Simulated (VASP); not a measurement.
Write the native input for VASP 6.6.1 that does the following.

```
Task                   : single point
Functional             : PBE
Potentials or basis    : VASP PAW PBE potentials, release 64 (Li_sv, H)
Cutoff                 : 750 eV
k mesh                 : 12 × 12 × 12
Occupations            : gaussian, width 0.01 eV
Spin                   : no spin polarisation
Dipole correction      : no
Further INCAR settings : ALGO = Normal; EDIFF = 1e-06; NBANDS = 9
```

The structure of LiH lies in POSCAR:

```
LiH
1.0
    0.0000000000      2.0367500000      2.0367500000
    2.0367500000      0.0000000000      2.0367500000
    2.0367500000      2.0367500000      0.0000000000
Li H
1 1
Direct
    0.0000000000      0.0000000000      0.0000000000
    0.5000000000      0.5000000000      0.5000000000
```

These files were run (other wordings do the same):

INCAR

```
SYSTEM = LiH
PREC     = Accurate       ! precision mode
ENCUT    = 750            ! plane-wave cutoff, eV
EDIFF    = 1E-6           ! SCF threshold, eV
ISMEAR   = 0              ! smearing method
SIGMA    = 0.01           ! smearing width, eV
LREAL    = .False.        ! projectors in reciprocal space
LASPH    = .True.         ! aspherical terms in the spheres
NELM     = 120            ! most SCF steps
ALGO     = Normal         ! electronic algorithm
ISIF     = 2              ! what is computed and relaxed
LWAVE    = .False.        ! write WAVECAR
LCHARG   = .False.        ! write CHGCAR
GGA      = PE             ! functional
NBANDS   = 9              ! bands
GGA_COMPAT= .False.
```

KPOINTS

```
Automatic mesh
0
Gamma
  12 12 12
  0 0 0
```

Potentials or basis: VASP PAW PBE potentials, release 64 (Li_sv, H).

Run with:

```sh
$ cat potpaw_PBE.64/Li_sv/POTCAR potpaw_PBE.64/H/POTCAR > POTCAR
$ mpirun -np 1 vasp_std > vasp.out
```

Results of the run:

* Pressure: -1.8 GPa
* Band gap on the k mesh: 3.01 eV

It took 14 s on 1 thread of Intel(R) Xeon(R) Processor (Emerald Rapids) (shared host), peak memory 0.16 GiB.
